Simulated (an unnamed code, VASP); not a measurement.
BPd: VASP beside the unnamed code

INCAR

```
SYSTEM = BPd
PREC     = Accurate       ! precision mode
ENCUT    = 500            ! plane-wave cutoff, eV
EDIFF    = 1E-6           ! SCF threshold, eV
ISMEAR   = -1             ! smearing method
SIGMA    = 0.1            ! smearing width, eV
LREAL    = .False.        ! projectors in reciprocal space
LASPH    = .True.         ! aspherical terms in the spheres
NELM     = 200            ! most SCF steps
ALGO     = Normal         ! electronic algorithm
ISIF     = 2              ! what is computed and relaxed
LWAVE    = .False.        ! write WAVECAR
LCHARG   = .False.        ! write CHGCAR
MAGMOM   = 0 0 1 0 0 0    ! initial moments
LORBIT   = 11             ! projections on sites
LSORBIT  = .True.         ! spin-orbit coupling
GGA_COMPAT= .False.      
LORBMOM  = .True.       
LMAXMIX  = 4              ! l up to which the mixer works
NBANDS   = 25             ! bands
```

File KPOINTS:

```
regular mesh
0
Gamma
  12 12 12
  0 0 0
```

The input POSCAR:

```
BPd
1.0
    2.7617661800      0.0000000000      0.0000000000
    0.0000000000      2.7617661800      0.0000000000
    0.0000000000      0.0000000000      2.7617661800
Pd B
1 1
Direct
    0.0000000000      0.0000000000      0.0000000000
    0.5000000000      0.5000000000      0.5000000000
```

Input for the unnamed code:

```yaml
crystal:
  lattice:
    - [2.76176618, 0.0, 0.0]
    - [0.0, 2.76176618, 0.0]
    - [0.0, 0.0, 2.76176618]
  atoms:
    - { symbol: Pd, position: [0.0, 0.0, 0.0], spin: 1, spin_axis: [0.0, 0.0, 1.0] }
    - { symbol: B, position: [0.5, 0.5, 0.5] }
  symmetry: { tolerance: 0.0003 }
kpoints:
  mp_grid: { grid: [12, 12, 12], shift: [0, 0, 0] }
  band_path:
    path:
      - [0.0, 0.0, 0.0]
      - [0.0, 0.5, 0.0]
      - [0.5, 0.5, 0.0]
      - [0.0, 0.0, 0.0]
      - [0.5, 0.5, 0.5]
      - [0.0, 0.5, 0.0]
      - [0.5, 0.5, 0.5]
      - [0.5, 0.5, 0.0]
    npoints: 8
magnetization:
  noncollinear: true
  spin_orbit: true
scf:
  occupations: { method: fermi_dirac }
  lower_state_search: "off"
  max_iter: 200
hamiltonian:
  pseudopotentials: { kind: paw_fr }
  xc: lda
basis:
  ecutwfc: 420
  fft_grid_basis: typed
output:
  forces: true
  stress: true
  eigenvalues: true
  bader: true
  populations: true
  elf: true
  write_potential: true
  volumetric_format: npy
  dos:
    e_range: [-12, 8]
    de: 0.05
    projected: { site_lists: { B: [B], Pd: [Pd] } }
    method: { smearing: { sigma: 0.1, scheme: gaussian } }
checkpoint:
  read: saved_state
```

Alike in both runs: task single point; functional LDA; k mesh 12 × 12 × 12; non-collinear spin, spin-orbit coupling.

|  | VASP | unnamed code |
| --- | --- | --- |
| version | VASP 6.6.1 | unnamed code |
| potentials or method | VASP PAW LDA potentials, release 64 (Pd, B), cutoff 500 eV | PAW plane waves |
| occupations | fermi-dirac, width 0.1 eV | fermi-dirac |
| valence electrons in the cell | 13 | 21 |

VASP gave:

- pressure (GPa): -9.1
- net moment per atom (μB): 0.00

Q: Which values does the unnamed code return?

A: Pressure (GPa): -9.8; net moment per atom (μB): 0.00.

LDA's correlation is that of Perdew and Zunger in VASP and of Perdew and Wang (1992) in the unnamed code. VASP's potentials hold 13 valence electrons a cell and the unnamed code's 21, so a difference there can come from the potentials and not from the codes. The unnamed code's warnings: seeded moment not kept, stress scf threshold loose.
